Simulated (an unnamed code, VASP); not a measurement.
## Cu: VASP beside the unnamed code

```xyz
1
Lattice="0.0000 1.8148 1.8148 1.8148 0.0000 1.8148 1.8148 1.8148 0.0000" Properties=species:S:1:pos:R:3 pbc="T T T"
Cu    0.0000    0.0000    0.0000
```

Alike in both runs: task single point; functional HSE06; k mesh 10 × 10 × 10; occupations fermi-dirac, width 0.05 eV; no spin polarisation.

```csv
,VASP,unnamed code
version,VASP 6.6.1,unnamed code
potentials or method,"VASP PAW PBE potentials, release 64 (Cu)",plane-wave PAW DFT
plane-wave cutoff (eV),520,420
valence electrons in the cell,11,19
```

```tsv
	VASP	unnamed code	unnamed code less VASP
pressure (GPa)	0.5	0.4	-0.09
```

VASP's potentials hold 11 valence electrons a cell and the unnamed code's 19, so a difference there can come from the potentials and not from the codes. The unnamed code's warnings: filled band counts differ across k points, stress exchange threshold loose, stress scf threshold loose.

Time and hardware:

|  | VASP | unnamed code |
| --- | --- | --- |
| wall time | not given | 29 s |
| run on | 4 cores (one MPI rank each) | 2 threads |
| processor | AMD EPYC 7571 | AMD EPYC 7R13 (Zen 3) |
| GPUs | none | 1 NVIDIA H100 GPU |
| launch command | `mpirun -np 4 vasp_std > vasp.out` | not recorded |

Each time is that of a single run on a host shared with other jobs, which can slow it. A run may also have computed things that aren't shown. The unnamed code was a development build. These times show the scale of the cost.
